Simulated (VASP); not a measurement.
Input of a VASP 6.6.1 run:

INCAR

```
SYSTEM = Ge
PREC = Accurate
ENCUT = 500
EDIFF = 1E-6
ISMEAR = 0
SIGMA = 0.1
LREAL = .FALSE.
LASPH = .TRUE.
NELM = 120
ALGO = Normal
ISIF = 2
LWAVE = .FALSE.
LCHARG = .FALSE.
GGA = PS
NBANDS = 36
GGA_COMPAT = .FALSE.
```

File KPOINTS:

```
Automatic mesh
0
G
  10 8 10
  0 0 0
```

POSCAR

```
Ge
1.0
    4.1979968732      0.0000000000      0.0000000000
    0.0000000000      5.9368641383      0.0000000000
    0.0000000000      0.0000000000      3.9402801156
Ge
4
Direct
    0.0000000000      0.0037919925      0.0000000000
    0.5000000000      0.2462080075      0.0000000000
    0.5000000000      0.5037919925      0.5000000000
    0.0000000000      0.7462080075      0.5000000000
```

Potentials or basis: VASP PAW PBE potentials, release 64 (Ge_d).

Launch:

```console
$ cat potpaw_PBE.64/Ge_d/POTCAR > POTCAR
$ mpirun -np 1 vasp_std > vasp.out
```

(1) Predict the pressure.

(2) Predict the band gap on the k mesh.

Results:

(1) -4.1 GPa.

(2) zero (bands 28 and 29 overlap by 0.70 eV).

Caveat: the stress differs along the axes, from -6 to -0 GPa; semilocal functionals underestimate gaps, and a narrow one can read as zero; the PAW data sets were made with another functional, which shifts forces and pressure a little.

Run time: the PBEsol single point behind this (4 atoms in its input) needed 3.7 min of wall time on one MPI rank of virtual AMD Turin. The host was shared, so the time is rough.
